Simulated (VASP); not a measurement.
Write the native input for VASP 6.6.1 that does the following.

- Task: relaxation of cell and atoms
- Functional: LDA
- Potentials or basis: VASP PAW LDA potentials, release 64 (Ru_pv)
- Cutoff: 600 eV
- k mesh: 20 × 20 × 12
- Occupations: fermi-dirac, width 0.1 eV
- Spin: no spin polarisation
- Target pressure: 7 GPa
- Dipole correction: no
- Further INCAR settings: ALGO = Normal; EDIFF = 1e-07; IBRION = 2; EDIFFG = -0.002; NSW = 100; ISIF = 3

The structure of Ru lies in POSCAR:

```
Ru
1.0
    2.6760604822      0.0000000000      0.0000000000
   -1.3380302411      2.3175363597      0.0000000000
    0.0000000000      0.0000000000      4.2225954752
Ru
2
Direct
    0.3333333333      0.6666666667      0.2500000000
    0.6666666667      0.3333333333      0.7500000000
```

The input as run:

INCAR

```
SYSTEM = Ru
PREC = Accurate
ENCUT = 600
EDIFF = 1E-7
ISMEAR = -1
SIGMA = 0.1
LREAL = .FALSE.
LASPH = .TRUE.
NELM = 80
ALGO = Normal
ISIF = 3
LWAVE = .FALSE.
LCHARG = .FALSE.
IBRION = 2
NSW = 100
EDIFFG = -0.002
PSTRESS = 70.0
```

KPOINTS

```
regular mesh
0
G
  20 20 12
  0 0 0
```

Potentials or basis: VASP PAW LDA potentials, release 64 (Ru_pv).

Run with:

```console
$ cat potpaw_LDA.64/Ru_pv/POTCAR > POTCAR
$ mpirun -np 1 vasp_std > vasp.out
```

It gave:

* Relaxed volume: 12.89 Å³/atom
* Relaxed cell: a = 2.661 Å, b = 2.661 Å, c = 4.203 Å, α = 90.00°, β = 90.00°, γ = 120.00°
* Space group after relaxing (to 0.1 Å): P6_3/mmc (No. 194)
* Energy change on relaxing (the run minimises the enthalpy): +5.0 meV/atom
* Ionic steps: 10
* Pressure after relaxing: 7.0 GPa
* Band gap on the k mesh: zero (bands 14 and 15 overlap by 3.53 eV)

Caveat: the cell is relaxed towards a set pressure, so the run minimises the enthalpy, not the energy.

Wall time 4.1 min on 1 thread of Intel(R) Xeon(R) 6975P-C (Granite Rapids) (shared host), peak memory 0.26 GiB.
